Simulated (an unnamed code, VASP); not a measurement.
# Ni3Ge in VASP and in the unnamed code

```
Ni Ge
1.0
     3.57779    0.00000    0.00000
     0.00000    3.57779    0.00000
     0.00000    0.00000    3.47204
Ni Ge
3 1
Direct
  0.50000 0.00000 0.50000
  0.00000 0.50000 0.50000
  0.50000 0.50000 0.00000
  0.00000 0.00000 0.00000
```

Change from the starting cell: strain +0.015 along x and y, -0.015 along z, atoms carried along.

Alike in both runs: task single point; functional PBEsol; k mesh 14 × 14 × 14; occupations gaussian, width 0.15 eV; no spin polarisation.

|  | VASP | unnamed code |
| --- | --- | --- |
| version | VASP 6.6.1 | unnamed code |
| potentials or method | VASP PAW PBE potentials, release 64 (Ni, Ge_d) | scalar-relativistic, plane waves, PAW |
| plane-wave cutoff (eV) | 520 | 420 |
| valence electrons in the cell | 44 | 68 |

|  | VASP | unnamed code | unnamed code less VASP |
| --- | --- | --- | --- |
| gap on the k mesh at the Fermi level (eV) | none | none | - |
| pressure (GPa) | -2.8 | -3.0 | -0.18 |
| traceless stress, the component that is largest in VASP (GPa) | 2.65 | 2.70 | +0.045 |

VASP's potentials were made for PBE, not for PBEsol. A gap of «none» marks a metal or a gap that the smearing closes. The functional is the same, so the differences come from potentials, cutoffs and numerics. VASP's potentials hold 44 valence electrons a cell and the unnamed code's 68, so a difference there can come from the potentials and not from the codes.

Time and hardware:

- unnamed code: 5.2 s of wall time on 2 threads of an AMD EPYC 9R45 (Zen 5), started by `dft run input.yaml --threads 2 --pin off --max-ram 5120MiB --backend cpu --events-out ev --progress --plain --runs-dir out`.

Each run was timed once on a host shared with other jobs, which can slow it. A run may also have computed things that aren't shown. The unnamed code was a development build. These times show the scale of the cost.
